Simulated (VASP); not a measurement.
# SrMgSO (an interface model) (v.n2) in VASP: single point with PBE

Aim: the single point of SrMgSO (an interface model) (v.n2) with PBE.

All numbers are computed with VASP 6.6.1; they aren't measurements. Logs are shortened: lines on timing, memory, paths and dates and some standing lists are left out, and cuts for length are marked.

## 1. The cell of the first run

The cell holds layers of an interface, 8 atoms: a = 3.673 Å, b = 3.673 Å, c = 10.383 Å, α = 90.00°, β = 90.00°, γ = 90.00°.

## 2. Single point, PBE

Contents of INCAR:

```
PREC = Accurate
ENCUT = 520
EDIFF = 1E-6
ISMEAR = 0
SIGMA = 0.03
LREAL = F
LASPH = T
NELM = 120
ALGO = Normal
ISIF = 2
LWAVE = F
LCHARG = T
GGA = PE
LELF = T
LVHAR = T
NBANDS = 34
GGA_COMPAT = F
```

Contents of KPOINTS:

```
Automatic mesh
0
Gamma
  8 8 4
```

Contents of POSCAR:

```
SrMgSO
1.0
    3.6734772225      0.0000000000      0.0000000000
    0.0000000000      3.6734772225      0.0000000000
    0.0000000000      0.0000000000     10.3825871715
Sr O Mg S
2 2 2 2
Direct
    0.0000000000      0.0000000000      0.0045351729
    0.5000000000      0.5000000000      0.2456472337
    0.5000000000      0.5000000000     -0.0082402497
    0.0000000000      1.0000000000      0.2584226563
    1.0000000000      1.0000000000      0.4811843955
    0.5000000000      0.5000000000      0.7689980111
    0.5000000000      0.5000000000      0.5120604134
    1.0000000000      1.0000000000      0.7381219932
```

Potentials or basis: VASP PAW PBE potentials, release 64 (Sr_sv, O, Mg, S).

The run is started by

```
cat potpaw_PBE.64/Sr_sv/POTCAR potpaw_PBE.64/O/POTCAR potpaw_PBE.64/Mg/POTCAR potpaw_PBE.64/S/POTCAR > POTCAR
mpirun -np 1 vasp_std > vasp.out
```

OUTCAR:

```text
PREC = Accurate
   ENCUT = 520
   EDIFF = 1E-6
   ISMEAR = 0
   LREAL = F
   LASPH = T
   NELM = 120
   ISIF = 2
   GGA = PE

 ion  position               nearest neighbor table
   1  0.000  0.000  0.005-   3 2.60   3 2.60   3 2.60   3 2.60   4 2.64   8 2.77   6 3.57   6 3.57
                             6 3.57   6 3.57   2 3.61   2 3.61   2 3.61   2 3.61
   2  0.500  0.500  0.246-   4 2.60   4 2.60   4 2.60   4 2.60   3 2.64   7 2.77   5 3.57   5 3.57
                             5 3.57   5 3.57   1 3.61   1 3.61   1 3.61   1 3.61
   3  0.500  0.500  0.992-   6 2.31   1 2.60   1 2.60   1 2.60   1 2.60   2 2.64
   4  0.000  0.000  0.258-   5 2.31   2 2.60   2 2.60   2 2.60   2 2.60   1 2.64
   5  0.000  0.000  0.481-   4 2.31   7 2.62   7 2.62   7 2.62   7 2.62   8 2.67   2 3.57   2 3.57
                             2 3.57   2 3.57
   6  0.500  0.500  0.769-   3 2.31   8 2.62   8 2.62   8 2.62   8 2.62   7 2.67   1 3.57   1 3.57
                             1 3.57   1 3.57
   7  0.500  0.500  0.512-   5 2.62   5 2.62   5 2.62   5 2.62   6 2.67   2 2.77
   8  0.000  0.000  0.738-   6 2.62   6 2.62   6 2.62   6 2.62   5 2.67   1 2.77

  LATTYP: Found a simple tetragonal cell.
 ALAT       =     3.6734772225
 C/A-ratio  =     2.8263649242

  Lattice vectors:

 A1 = (   3.6734772225,   0.0000000000,   0.0000000000)
 A2 = (   0.0000000000,   3.6734772225,   0.0000000000)
 A3 = (   0.0000000000,   0.0000000000,  10.3825871715)

Analysis of symmetry for initial positions (statically):
=====================================================================
 Subroutine PRICEL returns:
 Original cell was already a primitive cell.

 Routine SETGRP: Setting up the symmetry group for a
 simple tetragonal supercell.

 Subroutine GETGRP returns: Found 16 space group operations
 (whereof  8 operations were pure point group operations)
 out of a pool of 16 trial point group operations.

The static configuration has the point symmetry C_4v.
 The point group associated with its full space group is D_4h.

Analysis of symmetry for dynamics (positions and initial velocities):
=====================================================================
 Subroutine PRICEL returns:
 Original cell was already a primitive cell.

 Routine SETGRP: Setting up the symmetry group for a
 simple tetragonal supercell.

 Subroutine GETGRP returns: Found 16 space group operations
 (whereof  8 operations were pure point group operations)
 out of a pool of 16 trial point group operations.

The dynamic configuration has the point symmetry C_4v.
 The point group associated with its full space group is D_4h.

 Subroutine INISYM returns: Found 16 space group operations
 (whereof  8 operations are pure point group operations),
[... 113 lines left out ...]
   NFREE  =      0    steps in history (QN), initial steepest desc. (CG)
   ISIF   =      2    stress and relaxation
   ISYM   =      2    0-nonsym 1-usesym 2-fastsym
   POTIM  = 0.5000    time-step for ionic-motion
   TEBEG  =    0.0;   TEEND  =   0.0 temperature during run
   PSTRESS=    0.0 pullay stress
   NELECT =      48.0000    total number of electrons
   NUPDOWN=      -1.0000    fix difference up-down
   EMIN   =  10.00;   EMAX   =-10.00  energy-range for DOS
   EFERMI =   0.00;   METHOD = LEGACY
   ISMEAR =     0;   SIGMA  =   0.03  broadening in eV -4-tet -1-fermi 0-gaus
   EFERMI_NEDOS =   21; number of points for ismear=-14 and -15
   IALGO  =     38    algorithm
   IMIX   =      4    mixing-type and parameters
     AMIX     =   0.40;   BMIX     =  1.00
     AMIX_MAG =   1.60;   BMIX_MAG =  1.00
  volume/ion in A,a.u.               =      17.51       118.19
  Fermi-wavevector in a.u.,A,eV,Ry     =   1.145518  2.164715 17.853713  1.312211
  Thomas-Fermi vector in A             =   2.282206
   LORBIT       =      0    0 simple, 1 ext, 2 COOP (PROOUT), +10 PAW based schemes
   GGA     = PE    functional components
   LHFCALC =     F    Hartree Fock is set to
   AEXX    =    0.0000 exact exchange contribution
   IVDW    =     0    specifies the selected vdW correction
   LEPSILON=     F    determine dielectric tensor
   LRPA    =     F    only Hartree local field effects (RPA)
 non-spin polarized calculation
 Gauss-broadening in eV      SIGMA  =   0.03
  energy-cutoff  :      520.00
  volume of cell :      140.11
 maximum number of plane-waves:      3808
 NGX is ok and might be reduce to    28
   NGX = 13   NGY = 13   NGZ = 39

 number of electron      48.0000003 magnetization

 Free energy of the ion-electron system (eV)
  ---------------------------------------------------
  ext. energy  EPLUGINS =         0.00000000
  ---------------------------------------------------
  free energy    TOTEN  =       -40.77202301 eV

  energy without entropy =      -40.77202301  energy(sigma->0) =      -40.77202301

 E-fermi :   3.1528     XC(G=0):  -9.8098

 val. band max:        2.9148646195   @ k =   0.0000   0.0000   0.0000
 cond. band min:       5.6911403219   @ k =   0.0000   0.0000   0.0000
 fundamental gap:      2.7762757024
 Fermi energy:         3.1527555229

 k-point     1 :       0.0000    0.0000    0.0000
  band No.  band energies     occupation
      1     -30.4033      2.00000
      2     -30.3080      2.00000
      3     -13.3691      2.00000
      4     -13.3101      2.00000
      5     -12.6023      2.00000
      6     -12.3587      2.00000
[... 877 lines left out ...]
     33      10.4132      0.00000
     34      10.4132      0.00000

 [... further k-points ...]
[... 5 lines left out ...]
  --------------------------------------------------------------------------------------
  -------------------------------------------------------------------------------------
  Total        0.6776901      0.6776901      0.9804200      0.0000000      0.0000000      0.0000000
  in kB        7.7496378      7.7496378     11.2114668      0.0000000      0.0000000      0.0000000
  external PRESSURE =       8.9035808 kB  Pullay stress =       0.0000000 kB

 VOLUME and BASIS-vectors are now :
 -----------------------------------------------------------------------------
  energy-cutoff  :      520.00
  volume of cell :      140.11
      direct lattice vectors                 reciprocal lattice vectors
     3.673477222  0.000000000  0.000000000     0.272221642  0.000000000  0.000000000
     0.000000000  3.673477222  0.000000000     0.000000000  0.272221642  0.000000000
     0.000000000  0.000000000 10.382587172     0.000000000  0.000000000  0.096315108

 POSITION                                       TOTAL-FORCE (eV/Angst)
 -----------------------------------------------------------------------------------
      0.00000      0.00000      0.04709         0.000000      0.000000      0.001972
      1.83674      1.83674      2.55045         0.000000     -0.000000     -0.001972
      1.83674      1.83674     10.29703        -0.000000     -0.000000     -0.024465
      0.00000      0.00000      2.68310         0.000000     -0.000000      0.024465
      0.00000      0.00000      4.99594         0.000000      0.000000     -0.011470
      1.83674      1.83674      7.98419         0.000000     -0.000000      0.011470
      1.83674      1.83674      5.31651         0.000000      0.000000      0.037674
      0.00000      0.00000      7.66362         0.000000     -0.000000     -0.037674
 -----------------------------------------------------------------------------------
    total drift:                                0.000000      0.000000     -0.000001

  FREE ENERGIE OF THE ION-ELECTRON SYSTEM (eV)
  ---------------------------------------------------
  free  energy   TOTEN  =       -40.7720230066 eV

  energy  without entropy=      -40.7720230066  energy(sigma->0) =      -40.77202301
```

OSZICAR:

```text
N       E                     dE             d eps       ncg     rms          rms(c)
DAV:   1     0.273560471519E+03    0.27356E+03   -0.22954E+04  3060   0.130E+03
DAV:   2    -0.236056690692E+02   -0.29717E+03   -0.28267E+03  3904   0.268E+02
DAV:   3    -0.455300436808E+02   -0.21924E+02   -0.21744E+02  4602   0.691E+01
DAV:   4    -0.461579704706E+02   -0.62793E+00   -0.62648E+00  4520   0.104E+01
DAV:   5    -0.461716768739E+02   -0.13706E-01   -0.13705E-01  4152   0.137E+00    0.268E+01
DAV:   6    -0.411457058041E+02    0.50260E+01   -0.23098E+01  3478   0.207E+01    0.277E+01
DAV:   7    -0.409443460469E+02    0.20136E+00   -0.17873E+00  3952   0.627E+00    0.187E+01
DAV:   8    -0.408075032647E+02    0.13684E+00   -0.11510E+00  3746   0.549E+00    0.192E+00
DAV:   9    -0.407688455563E+02    0.38658E-01   -0.13062E-01  3900   0.239E+00    0.963E-01
DAV:  10    -0.407714396561E+02   -0.25941E-02   -0.41844E-02  3808   0.874E-01    0.412E-01
DAV:  11    -0.407719015708E+02   -0.46191E-03   -0.15372E-03  4466   0.191E-01    0.240E-01
DAV:  12    -0.407720122679E+02   -0.11070E-03   -0.79998E-04  3894   0.187E-01    0.509E-02
DAV:  13    -0.407720192691E+02   -0.70012E-05   -0.45214E-04  3886   0.999E-02    0.423E-02
DAV:  14    -0.407720235062E+02   -0.42371E-05   -0.61526E-05  3668   0.425E-02    0.171E-02
DAV:  15    -0.407720230623E+02    0.44392E-06   -0.11022E-05  3648   0.180E-02    0.974E-03
DAV:  16    -0.407720230066E+02    0.55745E-07   -0.19430E-06  2556   0.829E-03
   1 F= -.40772023E+02 E0= -.40772023E+02  d E =-.978560E-31
```

It took 6.7 min on 1 thread of Intel Xeon 8259CL, shared host; peak memory 0.38 GiB.

Results:

| Quantity | Value |
| --- | --- |
| Free energy | -40.7720 eV |
| Pressure | 0.9 GPa |
| Largest force | 0.038 eV/Å |
| Band gap on the k mesh | 2.78 eV, direct |

Forces on the atoms (eV/Å):
```
Sr   0.000  0.000  0.002
Sr   0.000  0.000 -0.002
O    0.000  0.000 -0.024
O    0.000  0.000  0.024
Mg   0.000  0.000 -0.011
Mg   0.000  0.000  0.011
S    0.000  0.000  0.038
S    0.000  0.000 -0.038
```

Stress tensor (GPa, compression positive):
```
0.77 0.00 0.00
0.00 0.77 0.00
0.00 0.00 1.12
```
